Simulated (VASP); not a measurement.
# LaYAu (P6_3mc) in VASP: single point with LDA

Aim: the single point of LaYAu with LDA.

Program: VASP 6.6.1. These are calculated values, not measurements. Logs are shortened: lines on timing, memory, paths and dates and some standing lists are left out, and cuts for length are marked.

### 1 The cell of the first run

Symmetry: P6_3mc, No. 186, hexagonal system. Conventional cell: a = 4.965 Å, b = 4.965 Å, c = 7.251 Å, α = 90.00°, β = 90.00°, γ = 120.00°. La (site symmetry 3m) has 6 Au at 3.26 to 3.54 Å and 6 Y at 3.33 to 3.45 Å and 2 La at 3.63 Å within 4.3 Å. Within 3.8 Å of Au (site symmetry 3m) lie 4 Y at 2.89 to 3.25 Å and 6 La at 3.26 to 3.54 Å. Y (site symmetry 3m) has 4 Au at 2.89 to 3.25 Å and 6 La at 3.33 to 3.45 Å within 3.8 Å.

### 2 Single point, LDA

The input, INCAR:

```
SYSTEM = LaYAu
PREC = Accurate ; ENCUT = 500
EDIFF = 1E-6 ; ISMEAR = 1
SIGMA = 0.011 ; LREAL = .FALSE.
LASPH = .TRUE. ; NELM = 200
ALGO = Normal ; ISIF = 2
LWAVE = .FALSE. ; LCHARG = .FALSE.
GGA = CA ; NBANDS = 42
GGA_COMPAT = .FALSE. ; LMAXMIX = 6
```

The input, KPOINTS:

```
Automatic mesh
0
G
  6 6 3
  0 0 0
```

The input, POSCAR:

```
LaYAu
1.0
    4.9652872646      0.0000000000      0.0000000000
   -2.4826436323      4.3000649082      0.0000000000
    0.0000000000      0.0000000000      7.2508912133
La Au Y
2 2 2
Direct
    0.0000000000      0.0000000000      0.0193829193
    0.0000000000      0.0000000000      0.5193829193
    0.3333333333      0.6666666667      0.2330358063
    0.6666666667      0.3333333333      0.7330358063
    0.3333333333      0.6666666667      0.7844812744
    0.6666666667      0.3333333333      0.2844812744
```

Potentials or basis: VASP PAW LDA potentials, release 64 (La, Au, Y_sv).

Launch:

```console
$ cat potpaw_LDA.64/La/POTCAR potpaw_LDA.64/Au/POTCAR potpaw_LDA.64/Y_sv/POTCAR > POTCAR
$ mpirun -np 1 vasp_std > vasp.out
```

OUTCAR:

```text
SYSTEM = LaYAu
   PREC = Accurate
   ENCUT = 500
   EDIFF = 1E-6
   ISMEAR = 1
   LREAL = .FALSE.
   LASPH = .TRUE.
   NELM = 200
   ISIF = 2
   GGA = CA

 ion  position               nearest neighbor table
   1  0.000  0.000  0.019-   3 3.26   3 3.26   3 3.26   5 3.33   5 3.33   5 3.33   6 3.45   6 3.45
                             6 3.45   4 3.54   4 3.54   4 3.54   2 3.63   2 3.63
   2  0.000  0.000  0.519-   4 3.26   4 3.26   4 3.26   6 3.33   6 3.33   6 3.33   5 3.45   5 3.45
                             5 3.45   3 3.54   3 3.54   3 3.54   1 3.63   1 3.63
   3  0.333  0.667  0.233-   6 2.89   6 2.89   6 2.89   5 3.25   1 3.26   1 3.26   1 3.26   2 3.54
                             2 3.54   2 3.54
   4  0.667  0.333  0.733-   5 2.89   5 2.89   5 2.89   6 3.25   2 3.26   2 3.26   2 3.26   1 3.54
                             1 3.54   1 3.54
   5  0.333  0.667  0.784-   4 2.89   4 2.89   4 2.89   3 3.25   1 3.33   1 3.33   1 3.33   2 3.45
                             2 3.45   2 3.45
   6  0.667  0.333  0.284-   3 2.89   3 2.89   3 2.89   4 3.25   2 3.33   2 3.33   2 3.33   1 3.45
                             1 3.45   1 3.45

  LATTYP: Found a hexagonal cell.
 ALAT       =     4.9652872646
 C/A-ratio  =     1.4603165591

  Lattice vectors:

 A1 = (   4.9652872646,   0.0000000000,   0.0000000000)
 A2 = (  -2.4826436323,   4.3000649082,   0.0000000000)
 A3 = (   0.0000000000,   0.0000000000,   7.2508912133)

Analysis of symmetry for initial positions (statically):
=====================================================================
 Subroutine PRICEL returns:
 Original cell was already a primitive cell.

 Routine SETGRP: Setting up the symmetry group for a
 hexagonal supercell.

 Subroutine GETGRP returns: Found 12 space group operations
 (whereof  6 operations were pure point group operations)
 out of a pool of 24 trial point group operations.

The static configuration has the point symmetry C_3v.
 The point group associated with its full space group is C_6v.

Analysis of symmetry for dynamics (positions and initial velocities):
=====================================================================
 Subroutine PRICEL returns:
 Original cell was already a primitive cell.

 Routine SETGRP: Setting up the symmetry group for a
 hexagonal supercell.

 Subroutine GETGRP returns: Found 12 space group operations
 (whereof  6 operations were pure point group operations)
 out of a pool of 24 trial point group operations.

The dynamic configuration has the point symmetry C_3v.
 The point group associated with its full space group is C_6v.

 Subroutine INISYM returns: Found 12 space group operations
 (whereof  6 operations are pure point group operations),
 and found     1 'primitive' translations

----------------------------------------------------------------------------------------

                                     Primitive cell

  volume of cell :     154.8142

  direct lattice vectors                    reciprocal lattice vectors
     4.965287265  0.000000000  0.000000000     0.201398217  0.116277315  0.000000000
    -2.482643632  4.300064908  0.000000000     0.000000000  0.232554629  0.000000000
     0.000000000  0.000000000  7.250891213     0.000000000  0.000000000  0.137914081

  length of vectors
     4.965287265  4.965287265  7.250891213     0.232554629  0.232554629  0.137914081

  position of ions in fractional coordinates (direct lattice)
     0.000000000  0.000000000  0.019382919
     0.000000000  0.000000000  0.519382919
     0.333333333  0.666666667  0.233035806
     0.666666667  0.333333333  0.733035806
     0.333333333  0.666666667  0.784481274
     0.666666667  0.333333333  0.284481274

  ion indices of the primitive-cell ions
   primitive index   ion index
                 1           1
                 2           2
                 3           3
                 4           4
                 5           5
                 6           6

----------------------------------------------------------------------------------------

 KPOINTS: Automatic mesh

Automatic generation of k-mesh.
 Grid dimensions read from file:
 generate k-points for:    6    6    3

 Generating k-lattice:

  Cartesian coordinates                     Fractional coordinates (reciprocal lattice)
     0.033566369  0.019379552  0.000000000     0.166666667  0.000000000  0.000000000
     0.000000000  0.038759105  0.000000000     0.000000000  0.166666667  0.000000000
     0.000000000  0.000000000  0.045971360     0.000000000  0.000000000  0.333333333

  Length of vectors
     0.038759105  0.038759105  0.045971360

  Shift w.r.t. Gamma in fractional coordinates (k-lattice)
     0.000000000  0.000000000  0.000000000

 Subroutine IBZKPT returns following result:
 ===========================================

 Found     14 irreducible k-points:

 Following reciprocal coordinates:
            Coordinates               Weight
  0.000000  0.000000  0.000000      1.000000
  0.166667 -0.000000  0.000000      6.000000
  0.333333  0.000000  0.000000      6.000000
  0.500000 -0.000000  0.000000      3.000000
  0.166667  0.166667  0.000000      6.000000
  0.333333  0.166667  0.000000     12.000000
  0.333333  0.333333  0.000000      2.000000
  0.000000  0.000000  0.333333      2.000000
  0.166667 -0.000000  0.333333     12.000000
  0.333333  0.000000  0.333333     12.000000
  0.500000 -0.000000  0.333333      6.000000
  0.166667  0.166667  0.333333     12.000000
  0.333333  0.166667  0.333333     24.000000
  0.333333  0.333333  0.333333      4.000000
   k-points           NKPTS =     14   k-points in BZ     NKDIM =     14   number of bands    NBANDS=     42
   number of dos      NEDOS =    301   number of ions     NIONS =      6
   total plane-waves  NPLWV =  69984
   dimension x,y,z NGX =    36 NGY =   36 NGZ =   54
   dimension x,y,z NGXF=    72 NGYF=   72 NGZF=  108
   ions per type =               2   2   2
   NGX,Y,Z   is equivalent  to a cutoff of  12.05, 12.05, 12.38 a.u.
   NGXF,Y,Z  is equivalent  to a cutoff of  24.11, 24.11, 24.76 a.u.
 SYSTEM =  LaYAu
   PREC   = accura    normal or accurate (medium, high low for compatibility)
   ISTART =      0    job   : 0-new  1-cont  2-samecut
   ICHARG =      2    charge: 1-file 2-atom 10-const
   ISPIN  =      1    spin polarized calculation?
   LNONCOLLINEAR =      F non collinear calculations
   LSORBIT =      F    spin-orbit coupling
   LASPH  =      T    aspherical Exc in radial PAW
   ENCUT  =  500.0 eV  36.75 Ry    6.06 a.u.   9.05  9.05 13.22*2*pi/ulx,y,z
   NELM   =    200;   NELMIN=  2; NELMDL= -5     # of ELM steps
   EDIFF  = 0.1E-05   stopping-criterion for ELM
   LREAL  =      F    real-space projection
   EDIFFG = 0.1E-04   stopping-criterion for IOM
   NSW    =      0    number of steps for IOM
   IBRION =     -1    ionic relax: 0-MD 1-quasi-New 2-CG
   NFREE  =      0    steps in history (QN), initial steepest desc. (CG)
   ISIF   =      2    stress and relaxation
   ISYM   =      2    0-nonsym 1-usesym 2-fastsym
   POTIM  = 0.5000    time-step for ionic-motion
   TEBEG  =    0.0;   TEEND  =   0.0 temperature during run
   PSTRESS=    0.0 pullay stress
   NELECT =      66.0000    total number of electrons
   NUPDOWN=      -1.0000    fix difference up-down
   EMIN   =  10.00;   EMAX   =-10.00  energy-range for DOS
   EFERMI =   0.00;   METHOD = LEGACY
   ISMEAR =     1;   SIGMA  =   0.01  broadening in eV -4-tet -1-fermi 0-gaus
   EFERMI_NEDOS =   21; number of points for ismear=-14 and -15
   IALGO  =     38    algorithm
   IMIX   =      4    mixing-type and parameters
     AMIX     =   0.40;   BMIX     =  1.00
     AMIX_MAG =   1.60;   BMIX_MAG =  1.00
  volume/ion in A,a.u.               =      25.80       174.12
  Fermi-wavevector in a.u.,A,eV,Ry     =   1.232119  2.328367 20.655229  1.518116
  Thomas-Fermi vector in A             =   2.366901
   LORBIT       =      0    0 simple, 1 ext, 2 COOP (PROOUT), +10 PAW based schemes
   GGA     = CA    functional components
   LHFCALC =     F    Hartree Fock is set to
   AEXX    =    0.0000 exact exchange contribution
   IVDW    =     0    specifies the selected vdW correction
   LEPSILON=     F    determine dielectric tensor
   LRPA    =     F    only Hartree local field effects (RPA)
 non-spin polarized calculation
 Methfessel and Paxton  Order N= 1 SIGMA  =   0.01
  energy-cutoff  :      500.00
  volume of cell :      154.81
 maximum number of plane-waves:      3957
   NGX = 19   NGY = 19   NGZ = 27

 number of electron      66.0000005 magnetization

 Free energy of the ion-electron system (eV)
  ---------------------------------------------------
  ext. energy  EPLUGINS =         0.00000000
  ---------------------------------------------------
  free energy    TOTEN  =       -36.79705582 eV

  energy without entropy =      -36.79716256  energy(sigma->0) =      -36.79709140

 E-fermi :   7.3931     XC(G=0): -10.8870

 val. band max:        7.2883911375   @ k =   0.1667  -0.0000   0.0000
 cond. band min:       7.4022415188   @ k =   0.5000  -0.0000   0.3333
 fundamental gap:      0.1138503813
 Fermi energy:         7.3931261458

 k-point     1 :       0.0000    0.0000    0.0000
  band No.  band energies     occupation
      1     -35.1755      2.00000
      2     -35.1725      2.00000
      3     -25.2281      2.00000
      4     -25.1346      2.00000
      5     -15.3870      2.00000
      6     -15.3870      2.00000
[... 34 lines left out ...]
     41       8.9682      0.00000
     42       9.0088      0.00000

 k-point     2 :       0.1667   -0.0000    0.0000
  band No.  band energies     occupation
      1     -35.1749      2.00000
      2     -35.1724      2.00000
      3     -25.2285      2.00000
      4     -25.1332      2.00000
      5     -15.3987      2.00000
      6     -15.3949      2.00000
[... 529 lines left out ...]
     41       8.9928      0.00000
     42       9.0564      0.00000

 k-point    14 :       0.3333    0.3333    0.3333
  band No.  band energies     occupation
      1     -35.1724      2.00000
      2     -35.1724      2.00000
      3     -25.2050      2.00000
      4     -25.1542      2.00000
      5     -15.4201      2.00000
      6     -15.4201      2.00000
[... 34 lines left out ...]
     41       9.0258      0.00000
     42       9.1359      0.00000

------------------------ aborting loop because EDIFF is reached ----------------------------------------

  FORCE on cell =-STRESS in cart. coord.  units (eV):
  Direction    XX          YY          ZZ          XY          YZ          ZX
  --------------------------------------------------------------------------------------
  -------------------------------------------------------------------------------------
  Total        0.0234482      0.0234482     -0.0440870      0.0000000     -0.0000000      0.0000000
  in kB        0.2426657      0.2426657     -0.4562583      0.0000000     -0.0000000      0.0000000
  external PRESSURE =       0.0096910 kB  Pullay stress =       0.0000000 kB

 VOLUME and BASIS-vectors are now :
 -----------------------------------------------------------------------------
  energy-cutoff  :      500.00
  volume of cell :      154.81
      direct lattice vectors                 reciprocal lattice vectors
     4.965287265  0.000000000  0.000000000     0.201398217  0.116277315  0.000000000
    -2.482643632  4.300064908  0.000000000     0.000000000  0.232554629  0.000000000
     0.000000000  0.000000000  7.250891213     0.000000000  0.000000000  0.137914081

 POSITION                                       TOTAL-FORCE (eV/Angst)
 -----------------------------------------------------------------------------------
      0.00000      0.00000      0.14054        -0.000000     -0.000000     -0.012739
      0.00000      0.00000      3.76599        -0.000000     -0.000000     -0.012739
     -0.00000      2.86671      1.68972         0.000000     -0.000000      0.011642
      2.48264      1.43335      5.31516        -0.000000      0.000000      0.011642
     -0.00000      2.86671      5.68819        -0.000000      0.000000      0.001097
      2.48264      1.43335      2.06274         0.000000     -0.000000      0.001097
 -----------------------------------------------------------------------------------
    total drift:                                0.000000      0.000000     -0.001632

  FREE ENERGIE OF THE ION-ELECTRON SYSTEM (eV)
  ---------------------------------------------------
  free  energy   TOTEN  =       -36.7970558232 eV

  energy  without entropy=      -36.7971625556  energy(sigma->0) =      -36.79709140
```

Run time: 2.2 min. Hardware: 1 thread of Intel Xeon 8481C, shared host; peak memory 0.27 GiB.

Results:

```
Free energy            : -36.7971 eV
Pressure               : 0.0 GPa
Largest force          : 0.013 eV/Å
Band gap on the k mesh : zero (bands 33 and 34 overlap by 0.73 eV)
```

Forces on the atoms (eV/Å):
```
La   0.000  0.000 -0.013
La   0.000  0.000 -0.013
Au   0.000  0.000  0.012
Au   0.000  0.000  0.012
Y    0.000  0.000  0.001
Y    0.000  0.000  0.001
```

Levels at points of the mesh, in eV from the Fermi level:
```
           k point  band 30  band 31  band 32  band 33  band 34  band 35  band 36  band 37
(0.00, 0.00, 0.00)    -1.69    -1.69    -0.62    -0.36    -0.36     0.51     0.51     0.52
(0.50, 0.00, 0.00)    -1.08    -0.42    -0.39     0.15     0.45     0.52     0.63     0.76
```

Caveat: spin-orbit coupling is left out, which moves the levels of the heavy elements.

The gap in the log of VASP goes by the Fermi energy; the results here count the filled bands.